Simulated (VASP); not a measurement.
A run of VASP 6.6.1 is set up as follows.

The input INCAR:

```
SYSTEM = Li4Nb4O11
PREC = Accurate ; ENCUT = 520
EDIFF = 1E-6 ; ISMEAR = 0
SIGMA = 0.05 ; LREAL = Auto
LASPH = .True. ; NELM = 60
ALGO = Normal ; ISIF = 2
LWAVE = .False. ; LCHARG = .False.
GGA = PS ; NBANDS = 80
NELECT = 128.0
```

KPOINTS

```
Automatic mesh
0
Gamma
  4 4 4
  0 0 0
```

The input POSCAR:

```
Li4Nb4O11
1.0
    5.1825903872      0.0000000000      0.0000000000
    0.0000000000      2.9921699552     -4.5492247954
    0.0000000000      5.9843399104      4.5492247953
Li Nb O
4 4 11
Direct
    0.0000000000      0.5000000000      0.2500000000
    0.5000000000      0.0000000000      0.7500000000
    0.0000000000      0.5000000000      0.7500000000
    0.5000000000      0.0000000000      0.2500000000
    0.0000000000      0.0000000000      0.0000000000
    0.5000000000      0.5000000000      0.5000000000
    0.0000000000      0.0000000000      0.5000000000
    0.5000000000      0.5000000000      0.0000000000
    0.8795714442      0.0000000000      0.2500000000
    0.3795714442      0.5000000000      0.7500000000
    0.8102142779      0.6897857221      0.9397857221
    0.8102142779      0.3102142779      0.5602142779
    0.3102142779      0.8102142779      0.0602142779
    0.1204285558      0.0000000000      0.7500000000
    0.6204285558      0.5000000000      0.2500000000
    0.6897857221      0.8102142779      0.5602142779
    0.1897857221      0.3102142779      0.0602142779
    0.0581332961      0.6610594688      0.4397857221
    0.6897857221      0.1897857221      0.9397857221
```

Potentials or basis: VASP PAW PBE potentials, release 64 (Li_sv, Nb_sv, O).

Run with:

```bash
$ cat potpaw_PBE.64/Li_sv/POTCAR potpaw_PBE.64/Nb_sv/POTCAR potpaw_PBE.64/O/POTCAR > POTCAR
$ mpirun -np 1 vasp_std > vasp.out
```

Task: What does it give for the largest force?

Result: 5.153 eV/Å.

Forces on the atoms (eV/Å):
```
Li  -0.691 -2.130 -0.697
Li   0.164  0.642  0.585
Li  -0.100  0.425  0.120
Li   0.605 -1.229 -0.433
Nb  -0.278  0.046  0.164
Nb   3.263  3.232 -2.165
Nb  -2.390 -1.455  3.019
Nb   0.217 -0.232 -0.160
O    0.633  1.619  0.018
O   -0.021 -2.491 -1.348
O   -0.217  0.065 -0.030
O   -2.217 -0.518 -0.407
O    0.081  0.127  0.158
O    0.363 -1.660 -1.696
O   -1.383  1.783  1.974
O   -3.061 -0.337  0.486
O    0.233  0.165  0.201
O    4.824  1.775  0.363
O   -0.025  0.173 -0.151
```

Caveat: the cell carries a net charge on a neutralising background, which shifts energy and pressure; the cell differs from its parent crystal (atoms taken out, atom 18 moved 0.000 of the way to it and -0.700 Å across, host rigid); the PAW data sets were made with another functional, which shifts forces and pressure a little.

Time and hardware: the PBEsol single point behind this (19 atoms in its input) needed 21 min on one MPI rank of Intel Xeon 8259CL. The machine was shared with other jobs, which can slow a run.
